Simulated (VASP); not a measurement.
Wanted: the native input for a VASP 6.6.1 run.

```
Task                   : single point
Functional             : PBE
Potentials or basis    : VASP PAW PBE potentials, release 64 (Zr_sv, Hf_pv, Ge_d)
Cutoff                 : 500 eV
k mesh                 : 5 × 5 × 3
Occupations            : gaussian, width 0.2 eV
Spin                   : no spin polarisation
Dipole correction      : no
Further INCAR settings : ALGO = Normal; EDIFF = 1e-06; NBANDS = 38
```

The structure of Hf2ZrGe2 lies in POSCAR:

```
Hf2ZrGe2
1.0
    4.0889727876      0.0000000000      0.0000000000
   -2.0444863938      3.5411543095      0.0000000000
    0.0000000000      0.0000000000      7.3608138090
Zr Hf Ge
1 2 2
Direct
    0.0000000000      0.0000000000      0.0000000000
    0.3333333333      0.6666666667      0.6362132443
    0.6666666667      0.3333333333      0.3637867557
    0.3333333333      0.6666666667      0.2016208789
    0.6666666667      0.3333333333      0.7983791211
```

The cell was generated, and may not be a known phase.

One way to write it, as run:

INCAR

```
SYSTEM = Hf2ZrGe2
  PREC = Accurate
  ENCUT = 500
  EDIFF = 1E-6
  ISMEAR = 0
  SIGMA = 0.2
  LREAL = .FALSE.
  LASPH = .TRUE.
  NELM = 120
  ALGO = Normal
  ISIF = 2
  LWAVE = .FALSE.
  LCHARG = .FALSE.
  GGA = PE
  NBANDS = 38
  GGA_COMPAT = .FALSE.
```

KPOINTS

```
regular mesh
0
G
  5 5 3
  0 0 0
```

Potentials or basis: VASP PAW PBE potentials, release 64 (Zr_sv, Hf_pv, Ge_d).

The run is started by

```sh
$ cat potpaw_PBE.64/Zr_sv/POTCAR potpaw_PBE.64/Hf_pv/POTCAR potpaw_PBE.64/Ge_d/POTCAR > POTCAR
$ mpirun -np 1 vasp_std > vasp.out
```

It gave:

```yaml
Pressure: -0.2 GPa
Largest_force: 0.022 eV/Å
Band_gap_on_the_k_mesh: zero (bands 30 and 31 overlap by 0.53 eV)
```

Caveat: spin-orbit coupling is left out, which moves the levels of the heavy elements.

It took 72 s on 1 thread of Intel Xeon 8481C, on a shared host, peak memory 0.23 GiB.
